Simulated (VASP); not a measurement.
# Mg16O15 (a cell with a defect) (vacancy hop of O) in VASP: a series of runs, part 2 of 2

VASP 6.6.1.

**3. Single point, PBE**

INCAR

```
SYSTEM = Mg16O15
  PREC = Accurate
  ENCUT = 520
  EDIFF = 1E-6
  ISMEAR = -1
  SIGMA = 0.01
  LREAL = Auto
  LASPH = .TRUE.
  NELM = 120
  ALGO = Normal
  ISIF = 2
  LWAVE = .FALSE.
  LCHARG = .FALSE.
  GGA = PE
  NBANDS = 82
  GGA_COMPAT = .FALSE.
```

KPOINTS

```
Automatic mesh
0
G
  1 1 1
  0 0 0
```

POSCAR

```
Mg16O15
1.0
   -4.2543812300      4.2543812300      4.2543812300
    4.2543812300     -4.2543812300      4.2543812300
    4.2543812300      4.2543812300     -4.2543812300
Mg O
16 15
Direct
    0.0053260389      0.0037506042      0.0035369421
   -0.0003814891      0.2501263856      0.7497619107
    0.0073533608      0.5015884531      0.5013719704
   -0.0003789035      0.7500035440      0.2499218905
    0.2526308626     -0.0009740547      0.7544161716
    0.2476688014      0.2313386946      0.5150179031
    0.2476194405      0.5152617693      0.2310358303
    0.2526447307      0.7546527512     -0.0012059333
    0.5039900949      0.0020998353      0.5020919341
    0.4904435891      0.2517555297      0.2515578511
    0.5039938558      0.5023325096      0.0018916970
    0.4887389934      0.7374557733      0.7372627958
    0.7425348903     -0.0031277169      0.2455492217
    0.7425491110      0.2457497209     -0.0033238676
    0.7606036754      0.5024909345      0.7581882830
    0.7605214072      0.7583241429      0.5022636394
   -0.0031880077     -0.0013886861      0.4990279162
    0.3803432068      0.4437385598      0.4435650916
   -0.0032101025      0.4992293556     -0.0016105750
   -0.0023509882      0.7489743697      0.7488011365
    0.2490674772     -0.0085299126      0.2478291067
    0.2490339823      0.2479932904     -0.0088044531
    0.2488139738      0.5018118698      0.7603746174
    0.2487771882      0.7605990919      0.5015983253
    0.4987009592     -0.0004220355     -0.0006117223
    0.5070400097      0.2533489459      0.7543944293
    0.5070440056      0.7546480502      0.2530957951
    0.7494704465     -0.0049397313      0.7488121839
    0.7493042649      0.2548332980      0.5005341282
    0.7493156649      0.5007197016      0.2546205762
    0.7494697413      0.7489999903     -0.0051510428
```

Potentials or basis: VASP PAW PBE potentials, release 64 (Mg, O).

On the command line:

```console
> cat potpaw_PBE.64/Mg/POTCAR potpaw_PBE.64/O/POTCAR > POTCAR
> mpirun -np 1 vasp_gam > vasp.out
```

OUTCAR:

```text
SYSTEM = Mg16O15
   PREC = Accurate
   ENCUT = 520
   EDIFF = 1E-6
   ISMEAR = -1
   LREAL = Auto
   LASPH = .TRUE.
   NELM = 120
   ISIF = 2
   GGA = PE

 ion  position               nearest neighbor table
   1  0.005  0.004  0.004-  22 2.13  21 2.13  20 2.14  28 2.14  31 2.14  10 2.92   8 2.99   5 2.99
                             4 3.01   2 3.01  15 3.02  16 3.02  14 3.04  13 3.04   6 3.08   7 3.08
   2  1.000  0.250  0.750-  23 2.09  22 2.10  17 2.12  19 2.13  29 2.15  28 2.15   7 2.90   6 2.91
                            15 2.96  16 2.96   9 2.98   3 3.01   1 3.01  14 3.03   5 3.03  13 3.03
   3  0.007  0.502  0.501-  24 2.13  23 2.13  30 2.14  29 2.15  20 2.15  12 2.90   8 2.99   5 2.99
                             2 3.01   4 3.01  15 3.03  16 3.03  14 3.04  13 3.04   6 3.08   7 3.08
   4  1.000  0.750  0.250-  24 2.09  21 2.10  19 2.13  17 2.13  31 2.15  30 2.15   6 2.90   7 2.91
                            16 2.96  15 2.96  11 2.98   3 3.01   1 3.01  13 3.03   8 3.03  14 3.03
   5  0.253  0.999  0.754-  24 2.08  22 2.08  25 2.09  20 2.13  26 2.16  17 2.17   6 2.84   8 2.94
                            14 2.95  16 2.96   1 2.99  10 2.99   3 2.99  12 3.00  11 3.03   9 3.03
   6  0.248  0.231  0.515-  18 1.89  17 1.99  26 2.04  21 2.17  23 2.19   5 2.84   4 2.90   2 2.91
                             9 2.93  11 2.94  13 3.05  12 3.05  10 3.05   3 3.08   1 3.08  15 3.09
   7  0.248  0.515  0.231-  18 1.89  19 1.99  27 2.04  22 2.17  24 2.20   8 2.84   2 2.90   4 2.91
                            11 2.93   9 2.94  14 3.05  12 3.05  10 3.05   3 3.08   1 3.08  16 3.09
   8  0.253  0.755  0.999-  23 2.08  21 2.08  25 2.09  20 2.12  27 2.16  19 2.17   7 2.84   5 2.94
                            13 2.95  15 2.96   1 2.99  10 2.99   3 2.99  12 3.00   9 3.03  11 3.03
   9  0.504  0.002  0.502-  24 2.11  21 2.12  28 2.12  27 2.13  29 2.13  26 2.13   6 2.93   7 2.94
[... 16 lines left out ...]
  18  0.380  0.444  0.444-   6 1.89   7 1.89  12 2.14  10 2.20  16 2.76  15 2.76
  19  0.997  0.499  0.998-   7 1.99  15 2.04   4 2.13   2 2.13  14 2.15   8 2.17
  20  0.998  0.749  0.749-  15 2.10  16 2.10   8 2.12   5 2.13   1 2.14   3 2.15
  21  0.249  0.991  0.248-   8 2.08   4 2.10  10 2.12   9 2.12   1 2.13   6 2.17
  22  0.249  0.248  0.991-   5 2.08   2 2.10  10 2.12  11 2.12   1 2.13   7 2.17
  23  0.249  0.502  0.760-   8 2.08   2 2.09  11 2.11  12 2.13   3 2.13   6 2.19
  24  0.249  0.761  0.502-   5 2.08   4 2.09   9 2.11  12 2.13   3 2.13   7 2.20
  25  0.499  1.000  0.999-   8 2.09   5 2.09  13 2.10  14 2.10  10 2.18  12 2.19
  26  0.507  0.253  0.754-   6 2.04  14 2.07  15 2.12  11 2.13   9 2.13   5 2.16
  27  0.507  0.755  0.253-   7 2.04  13 2.07  16 2.12   9 2.13  11 2.13   8 2.16
  28  0.749  0.995  0.749-  16 2.10   9 2.12   1 2.14   2 2.15  14 2.15  12 2.16
  29  0.749  0.255  0.501-  15 2.10   9 2.13   3 2.15   2 2.15  10 2.15  13 2.15
  30  0.749  0.501  0.255-  16 2.10  11 2.13   3 2.14   4 2.15  10 2.15  14 2.15
[... 213 lines left out ...]
  ext. energy  EPLUGINS =         0.00000000
  ---------------------------------------------------
  free energy    TOTEN  =      -177.65861783 eV

  energy without entropy =     -177.65861783  energy(sigma->0) =     -177.65861783

 E-fermi :   5.3476     XC(G=0): -10.8199

 val. band max:        5.0380447364   @ k =   0.0000   0.0000   0.0000
 cond. band min:       8.1942657290   @ k =   0.0000   0.0000   0.0000
 fundamental gap:      3.1562209926
 Fermi energy:         5.3475697007

 k-point     1 :       0.0000    0.0000    0.0000
  band No.  band energies     occupation
      1     -14.3068      2.00000
      2     -13.4491      2.00000
      3     -13.3581      2.00000
      4     -13.3275      2.00000
      5     -13.3068      2.00000
      6     -13.1909      2.00000
[... 65 lines left out ...]
     72      11.9419      0.00000
     73      11.9999      0.00000
 [bands above 73 left out]

------------------------ aborting loop because EDIFF is reached ----------------------------------------

  FORCE on cell =-STRESS in cart. coord.  units (eV):
  Direction    XX          YY          ZZ          XY          YZ          ZX
  --------------------------------------------------------------------------------------
  -------------------------------------------------------------------------------------
  Total        4.5454820      8.2010917      8.2109068      0.0641270     -2.4309048      0.0641379
  in kB       23.6440202     42.6592334     42.7102882      0.3335666    -12.6447236      0.3336233
  external PRESSURE =      36.3378473 kB  Pullay stress =       0.0000000 kB

 VOLUME and BASIS-vectors are now :
 -----------------------------------------------------------------------------
  energy-cutoff  :      520.00
  volume of cell :      308.01
      direct lattice vectors                 reciprocal lattice vectors
    -4.254381230  4.254381230  4.254381230     0.000000000  0.117525904  0.117525904
     4.254381230 -4.254381230  4.254381230     0.117525904  0.000000000  0.117525904
     4.254381230  4.254381230 -4.254381230     0.117525904  0.117525904  0.000000000

 POSITION                                       TOTAL-FORCE (eV/Angst)
 -----------------------------------------------------------------------------------
      0.00835      0.02175      0.02357        -0.125058     -0.157806     -0.156863
      0.00115      6.37840      2.12712         0.001937     -0.028495     -0.036134
      4.23569      0.03036      0.03221         0.189373     -0.192465     -0.192679
      0.00129      2.12523      6.38031         0.004007     -0.035702     -0.028941
      6.38502      0.03412      2.11545        -0.003967     -0.076752      0.011692
      2.12161      2.26056     -0.15320         0.032490     -0.387076      0.153414
[... 23 lines left out ...]
      0.02563      2.14088      4.23487         0.107163     -0.110444     -0.065071
      4.23047      4.23447      2.14259        -0.093320     -0.059340     -0.110159
 -----------------------------------------------------------------------------------
    total drift:                                0.002983     -0.004839     -0.006573

  FREE ENERGIE OF THE ION-ELECTRON SYSTEM (eV)
  ---------------------------------------------------
  free  energy   TOTEN  =      -177.6586178301 eV

  energy  without entropy=     -177.6586178301  energy(sigma->0) =     -177.65861783
```

OSZICAR:

```text
N       E                     dE             d eps       ncg     rms          rms(c)
DAV:   1     0.117049160703E+04    0.11705E+04   -0.68324E+04   172   0.145E+03
DAV:   2    -0.638465243006E+02   -0.12343E+04   -0.11694E+04   240   0.324E+02
DAV:   3    -0.200217107274E+03   -0.13637E+03   -0.13504E+03   192   0.114E+02
DAV:   4    -0.202770563488E+03   -0.25535E+01   -0.25492E+01   208   0.169E+01
DAV:   5    -0.202790224001E+03   -0.19661E-01   -0.19654E-01   200   0.153E+00    0.285E+01
DAV:   6    -0.178006584808E+03    0.24784E+02   -0.11947E+02   192   0.342E+01    0.909E+00
DAV:   7    -0.177804856985E+03    0.20173E+00   -0.20207E+00   184   0.539E+00    0.542E+00
DAV:   8    -0.177671909904E+03    0.13295E+00   -0.61667E-01   192   0.412E+00    0.987E-01
DAV:   9    -0.177657166245E+03    0.14744E-01   -0.57917E-02   200   0.948E-01    0.360E-01
DAV:  10    -0.177658606161E+03   -0.14399E-02   -0.19923E-02   192   0.550E-01    0.195E-01
DAV:  11    -0.177658348291E+03    0.25787E-03   -0.25790E-03   184   0.234E-01    0.967E-02
DAV:  12    -0.177658627940E+03   -0.27965E-03   -0.13848E-03   200   0.144E-01    0.337E-02
DAV:  13    -0.177658616666E+03    0.11274E-04   -0.10699E-04   192   0.418E-02    0.191E-02
DAV:  14    -0.177658617368E+03   -0.70201E-06   -0.59653E-05   200   0.333E-02    0.939E-03
DAV:  15    -0.177658618649E+03   -0.12810E-05   -0.10305E-05   200   0.135E-02    0.870E-03
DAV:  16    -0.177658617830E+03    0.81863E-06   -0.19284E-06   128   0.775E-03
   1 F= -.17765862E+03 E0= -.17765862E+03  d E =-.231274E-13
```

stdout:

```text
POSCAR found type information on POSCAR MgO
 POSCAR found :  2 types and      31 ions
 scaLAPACK will be used
 LDA part: xc-table for (Slater+PW92), standard interpolation
 POSCAR, INCAR and KPOINTS ok, starting setup
 FFT: planning ... GRIDC
 FFT: planning ... GRID_SOFT
 FFT: planning ... GRID
 WAVECAR not read
 entering main loop
```

Run time: 69 s. Hardware: 1 thread of Intel Xeon Platinum 8488C (Sapphire Rapids), shared host; peak memory 0.38 GiB.

What came out:

```yaml
Free_energy: -177.6586 eV
Pressure: 3.6 GPa
Largest_force: 3.114 eV/Å
Band_gap_on_the_k_mesh: 3.16 eV
```

Forces on the atoms (eV/Å):
```
Mg  -0.125 -0.158 -0.157
Mg   0.002 -0.028 -0.036
Mg   0.189 -0.192 -0.193
Mg   0.004 -0.036 -0.029
Mg  -0.004 -0.077  0.012
Mg   0.032 -0.387  0.153
Mg   0.033  0.173 -0.394
Mg  -0.003  0.011 -0.077
Mg   0.004 -0.060 -0.056
Mg   0.067 -0.067 -0.066
Mg  -0.001 -0.055 -0.061
Mg   0.013 -0.026 -0.025
Mg   0.006 -0.048  0.070
Mg   0.006  0.066 -0.050
Mg   0.008 -0.053 -0.168
Mg   0.008 -0.165 -0.048
O   -0.004 -0.009  0.011
O   -0.154  2.188  2.210
O   -0.004  0.011 -0.007
O    0.001 -0.120 -0.118
O    0.073 -0.131 -0.055
O    0.078 -0.053 -0.129
O   -0.119 -0.173 -0.021
O   -0.121 -0.019 -0.171
O    0.002 -0.086 -0.084
O   -0.008 -0.072 -0.091
O   -0.007 -0.088 -0.079
O   -0.095 -0.111 -0.060
O    0.104 -0.063 -0.108
O    0.107 -0.110 -0.065
O   -0.093 -0.059 -0.110
```

Caveat: the k points lie up to 1.04 Å⁻¹ apart.

**4. Single point, PBE**

INCAR

```
ALGO = Normal
EDIFF = 1E-6
ENCUT = 520
GGA = PE
GGA_COMPAT = False
ISIF = 2
ISMEAR = -1
LASPH = True
LCHARG = False
LREAL = Auto
LWAVE = False
NBANDS = 82
NELECT = 120.0
NELM = 120
PREC = Accurate
SIGMA = 0.01
```

KPOINTS

```
k-points
0
Gamma
  1 1 1
```

POSCAR

```
Mg16O15
1.0
   -4.2543812300      4.2543812300      4.2543812300
    4.2543812300     -4.2543812300      4.2543812300
    4.2543812300      4.2543812300     -4.2543812300
Mg O
16 15
Direct
    0.0099241224      0.0084713847      0.0081874421
   -0.0023856583      0.2498578389      0.7493660835
    0.0115136602      0.5033514592      0.5030659888
   -0.0023988212      0.7496560199      0.2495909376
    0.2460116862     -0.0018706598      0.7501276513
    0.2435099123      0.2280278723      0.5157381018
    0.2434633720      0.5160010073      0.2277663772
    0.2460309604      0.7503872661     -0.0021072395
    0.4990021780      0.0004800933      0.5002584124
    0.4930386786      0.2312913316      0.2310371231
    0.4989925409      0.5005445880      0.0002108415
    0.4912509921      0.7619661532      0.7617198189
    0.7365236754     -0.0117336687      0.2496788470
    0.7364793681      0.2499411648     -0.0120412340
    0.7710891015      0.5038209752      0.7684980079
    0.7710887489      0.7687774845      0.5035413810
   -0.0073050576     -0.0002451590      0.4949146271
    0.1237298614      0.3161747684      0.3157307555
   -0.0072802596      0.4951777676     -0.0004764500
   -0.0106174077      0.7455375596      0.7452537346
    0.2526050069     -0.0067545663      0.2473893248
    0.2525773883      0.2476966551     -0.0069828016
    0.2528571000      0.5075085854      0.7636968396
    0.2528291288      0.7638962811      0.5071721088
    0.5068306960      0.0041587716      0.0038785899
    0.5049945888      0.2597221406      0.7473666153
    0.5049648548      0.7476149475      0.2594497156
    0.7467162269     -0.0048264363      0.7518489357
    0.7465132597      0.2531841746      0.4961649852
    0.7465178432      0.4964401133      0.2529030526
    0.7467109383      0.7521220659     -0.0051100263
```

Potentials or basis: VASP PAW PBE potentials, release 64 (Mg, O).

On the command line:

```console
> cat potpaw_PBE.64/Mg/POTCAR potpaw_PBE.64/O/POTCAR > POTCAR
> mpirun -np 1 vasp_gam > vasp.out
```

OUTCAR:

```text
EDIFF = 1E-6
   ENCUT = 520
   GGA = PE
   ISIF = 2
   ISMEAR = -1
   LASPH = True
   LREAL = Auto
   NELECT = 120.0
   NELM = 120
   PREC = Accurate

 ion  position               nearest neighbor table
   1  0.010  0.008  0.008-  22 2.12  21 2.12  20 2.15  28 2.16  31 2.16  18 2.24  10 2.91   5 2.97
                             8 2.97   2 3.01   4 3.01  16 3.04  15 3.04   7 3.06   6 3.06  13 3.10
   2  0.998  0.250  0.749-  23 2.12  17 2.13  19 2.13  22 2.13  29 2.16  28 2.16   7 2.88   6 2.89
                            15 2.89  16 2.90   9 3.00  13 3.01  14 3.01   3 3.01   5 3.01   1 3.01
   3  0.012  0.503  0.503-  24 2.12  23 2.12  20 2.16  30 2.16  29 2.16  18 2.18  12 2.89   5 2.98
                             8 2.98   4 3.01   2 3.01  16 3.05  15 3.05   7 3.06   6 3.06  13 3.10
   4  0.998  0.750  0.250-  24 2.12  19 2.13  17 2.13  21 2.13  30 2.16  31 2.16   6 2.88   7 2.89
                            16 2.89  15 2.90  11 3.00  13 3.01  14 3.01   3 3.01   8 3.01   1 3.01
   5  0.246  0.998  0.750-  24 2.06  22 2.07  20 2.15  25 2.16  17 2.17  26 2.23   6 2.79  16 2.86
                            10 2.89  12 2.90  14 2.95   1 2.97   3 2.98   8 2.98   2 3.01   4 3.01
   6  0.244  0.228  0.516-  18 1.88  17 1.96  26 1.98  21 2.19  23 2.21   5 2.79   4 2.88   2 2.89
                             9 2.91  11 2.92  13 3.05   3 3.06   1 3.06  15 3.18  12 3.22  10 3.22
   7  0.243  0.516  0.228-  18 1.88  19 1.96  27 1.98  22 2.19  24 2.21   8 2.79   2 2.88   4 2.89
                            11 2.91   9 2.92  14 3.05   3 3.06   1 3.06  16 3.18  12 3.22  10 3.22
   8  0.246  0.750  0.998-  23 2.06  21 2.07  20 2.15  25 2.16  19 2.17  27 2.23   7 2.79  15 2.86
                            10 2.89  12 2.90  13 2.95   1 2.97   3 2.98   5 2.98   4 3.01   2 3.01
   9  0.499  0.000  0.500-  24 2.08  21 2.09  27 2.13  26 2.13  29 2.15  28 2.15   6 2.91   7 2.92
[... 16 lines left out ...]
  18  0.124  0.316  0.316-   7 1.88   6 1.88   3 2.18   1 2.24  14 2.81  13 2.81
  19  0.993  0.495  1.000-   7 1.96  15 1.96  14 2.09   4 2.13   2 2.13   8 2.17
  20  0.989  0.746  0.745-  16 2.07  15 2.07   5 2.15   8 2.15   1 2.15   3 2.16
  21  0.253  0.993  0.247-   8 2.07   9 2.09  10 2.11   1 2.12   4 2.13   6 2.19
  22  0.253  0.248  0.993-   5 2.07  11 2.09  10 2.11   1 2.12   2 2.13   7 2.19
  23  0.253  0.508  0.764-   8 2.06  11 2.08  12 2.11   3 2.12   2 2.12   6 2.21
  24  0.253  0.764  0.507-   5 2.06   9 2.08  12 2.11   3 2.12   4 2.12   7 2.21
  25  0.507  0.004  0.004-  10 1.99  12 2.00  14 2.09  13 2.09   5 2.16   8 2.16
  26  0.505  0.260  0.747-   6 1.98  14 2.05  15 2.09  11 2.13   9 2.13   5 2.23
  27  0.505  0.748  0.259-   7 1.98  13 2.05  16 2.09   9 2.13  11 2.13   8 2.23
[... 210 lines left out ...]
   NGX = 27   NGY = 27   NGZ = 27

 number of electron     119.9999991 magnetization

 Free energy of the ion-electron system (eV)
  ---------------------------------------------------
  ext. energy  EPLUGINS =         0.00000000
  ---------------------------------------------------
  free energy    TOTEN  =      -187.73207974 eV

  energy without entropy =     -187.73207974  energy(sigma->0) =     -187.73207974

 E-fermi :   3.3575     XC(G=0): -10.6422

 val. band max:        3.0564118482   @ k =   0.0000   0.0000   0.0000
 cond. band min:       5.2511588805   @ k =   0.0000   0.0000   0.0000
 fundamental gap:      2.1947470323
 Fermi energy:         3.3575097713

 k-point     1 :       0.0000    0.0000    0.0000
  band No.  band energies     occupation
      1     -14.2172      2.00000
      2     -13.4853      2.00000
      3     -13.4797      2.00000
      4     -13.3487      2.00000
      5     -13.2552      2.00000
      6     -13.1274      2.00000
[... 64 lines left out ...]
     71      11.9542      0.00000
     72      11.9859      0.00000
 [bands above 72 left out]

------------------------ aborting loop because EDIFF is reached ----------------------------------------

  FORCE on cell =-STRESS in cart. coord.  units (eV):
  Direction    XX          YY          ZZ          XY          YZ          ZX
  --------------------------------------------------------------------------------------
  -------------------------------------------------------------------------------------
  Total      -11.7645561     -9.5397182     -9.5108189     -0.0517594     -3.7250762     -0.0513020
  in kB      -61.1951387    -49.6223038    -49.4719800     -0.2692346    -19.3765537     -0.2668553
  external PRESSURE =     -53.4298075 kB  Pullay stress =       0.0000000 kB

 VOLUME and BASIS-vectors are now :
 -----------------------------------------------------------------------------
  energy-cutoff  :      520.00
  volume of cell :      308.01
      direct lattice vectors                 reciprocal lattice vectors
    -4.254381230  4.254381230  4.254381230     0.000000000  0.117525904  0.117525904
     4.254381230 -4.254381230  4.254381230     0.117525904  0.000000000  0.117525904
     4.254381230  4.254381230 -4.254381230     0.117525904  0.117525904  0.000000000

 POSITION                                       TOTAL-FORCE (eV/Angst)
 -----------------------------------------------------------------------------------
      0.02865      0.04101      0.04343         0.215046      0.036529      0.038508
      0.00685      6.36933      2.11913         0.002623      0.041947      0.040476
      4.23270      0.04777      0.05020        -0.159315      0.007087      0.008750
      0.00700      2.11671      6.37164        -0.002181      0.042395      0.040721
      6.39112     -0.00847      2.10172        -0.002288     -0.007183      0.023491
      2.12828      2.26001     -0.18804         0.022000     -0.165666      0.099437
[... 23 lines left out ...]
      0.01202      2.13987      4.21207         0.020924      0.001770      0.024027
      4.25566      4.20962      2.14397        -0.012615      0.023307      0.002279
 -----------------------------------------------------------------------------------
    total drift:                               -0.024276      0.009622      0.005231

  FREE ENERGIE OF THE ION-ELECTRON SYSTEM (eV)
  ---------------------------------------------------
  free  energy   TOTEN  =      -187.7320797358 eV

  energy  without entropy=     -187.7320797358  energy(sigma->0) =     -187.73207974
```

stdout:

```text
POSCAR found type information on POSCAR MgO
 POSCAR found :  2 types and      31 ions
 scaLAPACK will be used
 LDA part: xc-table for (Slater+PW92), standard interpolation
 POSCAR, INCAR and KPOINTS ok, starting setup
 FFT: planning ... GRIDC
 FFT: planning ... GRID_SOFT
 FFT: planning ... GRID
 WAVECAR not read
 entering main loop
 the old and the new charge density differ
 old charge density:   122.00000 new  120.00000
    0.282E+01
```

Run time: 85 s. Hardware: 1 thread of Intel Xeon Platinum 8488C (Sapphire Rapids), shared host; peak memory 0.39 GiB.

What came out:

| Property | Result |
| --- | --- |
| Free energy | -187.7321 eV |
| Largest force | 2.066 eV/Å |

Forces on the atoms (eV/Å):
```
Mg   0.215  0.037  0.039
Mg   0.003  0.042  0.040
Mg  -0.159  0.007  0.009
Mg  -0.002  0.042  0.041
Mg  -0.002 -0.007  0.023
Mg   0.022 -0.166  0.099
Mg   0.020  0.093 -0.142
Mg  -0.002  0.023 -0.008
Mg  -0.001  0.029  0.028
Mg  -0.253  0.109  0.112
Mg   0.001  0.032  0.026
Mg   0.307  0.138  0.142
Mg   0.007  0.108  0.158
Mg   0.007  0.162  0.110
Mg   0.007  0.097  0.050
Mg   0.007  0.050  0.092
O   -0.002  0.136  0.031
O   -0.127 -1.436 -1.480
O   -0.003  0.018  0.137
O    0.008  0.039  0.039
O    0.099  0.055  0.121
O    0.090  0.123  0.058
O   -0.137  0.027  0.152
O   -0.127  0.152  0.032
O    0.010  0.022  0.023
O   -0.001 -0.037  0.046
O   -0.002  0.047 -0.030
O   -0.014  0.004  0.022
O    0.021  0.026  0.002
O    0.021  0.002  0.024
O   -0.013  0.023  0.002
```

Caveat: the k points lie up to 1.04 Å⁻¹ apart; the cell carries a net charge on a neutralising background, which shifts energy and pressure; the cell is charged against a uniform background, so pressure and absolute levels hang on convention.
